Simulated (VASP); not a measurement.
Wanted: the native input for a VASP 6.6.1 run.

* Task: single point
* Functional: PBEsol
* Potentials or basis: VASP PAW PBE potentials, release 64 (Hg, Te)
* Cutoff: 520 eV
* k mesh: 8 × 4 × 2
* Occupations: gaussian, width 0.1 eV
* Spin: no spin polarisation
* Dipole correction: no
* Further INCAR settings: LREAL = Auto; ALGO = Normal; EDIFF = 1e-07; NBANDS = 126

The structure of HgTe (an interface model) lies in POSCAR:

```
HgTe
1.0
    4.6028626460      0.0000000000      0.0000000000
    0.0000000000     11.2746648388      0.0000000000
    0.0000000000      0.0000000000     15.9447839263
Hg Te
12 12
Direct
    0.0000000000      0.0000000000      0.0000000000
    0.0000000000      0.3333333333      0.3333333333
    0.0000000000      0.6666666667      0.1666666667
    0.5000000000      0.0000000000      0.2500000000
    0.5000000000      0.3333333333      0.0833333333
    0.5000000000      0.6666666667      0.4166666667
    0.5000000000      0.7500000000      0.7500000000
    0.5000000000      0.0833333333      0.5833333333
    0.5000000000      0.4166666667      0.9166666667
    0.0000000000      0.7500000000      0.5000000000
    0.0000000000      0.0833333333      0.8333333333
    0.0000000000      0.4166666667      0.6666666667
    0.5000000000      0.7500000000      0.2500000000
    0.5000000000      0.0833333333      0.0833333333
    0.5000000000      0.4166666667      0.4166666667
    0.0000000000      0.7500000000      0.0000000000
    0.0000000000      0.0833333333      0.3333333333
    0.0000000000      0.4166666667      0.1666666667
    0.0000000000      0.0000000000      0.5000000000
    0.0000000000      0.3333333333      0.8333333333
    0.0000000000      0.6666666667      0.6666666667
    0.5000000000      0.0000000000      0.7500000000
    0.5000000000      0.3333333333      0.5833333333
    0.5000000000      0.6666666667      0.9166666667
```

The input as run:

INCAR

```
SYSTEM = HgTe
PREC = Accurate
ENCUT = 520
EDIFF = 1E-7
ISMEAR = 0
SIGMA = 0.1
LREAL = Auto
LASPH = .True.
NELM = 100
ALGO = Normal
ISIF = 2
LWAVE = .False.
LCHARG = .False.
GGA = PS
NBANDS = 126
LUSENCCL = .False.
```

KPOINTS

```
regular mesh
0
Gamma
  8 4 2
  0 0 0
```

Potentials or basis: VASP PAW PBE potentials, release 64 (Hg, Te).

Run with:

```console
$ cat potpaw_PBE.64/Hg/POTCAR potpaw_PBE.64/Te/POTCAR > POTCAR
$ mpirun -np 1 vasp_std > vasp.out
```

It gave:

```json
{
 "Pressure": "1.3 GPa",
 "Largest force": "0.800 eV/Å",
 "Band gap on the k mesh": "zero (bands 108 and 109 overlap by 0.15 eV)"
}
```

Caveat: the PAW data sets were made with another functional, which shifts forces and pressure a little; spin-orbit coupling is left out, which moves the levels of the heavy elements.

Run time: 5.9 min on 1 × NVIDIA H100 80GB with 1 thread of AMD EPYC 7R13 Processor (Zen 3), on a shared host, peak memory 2.8 GiB.
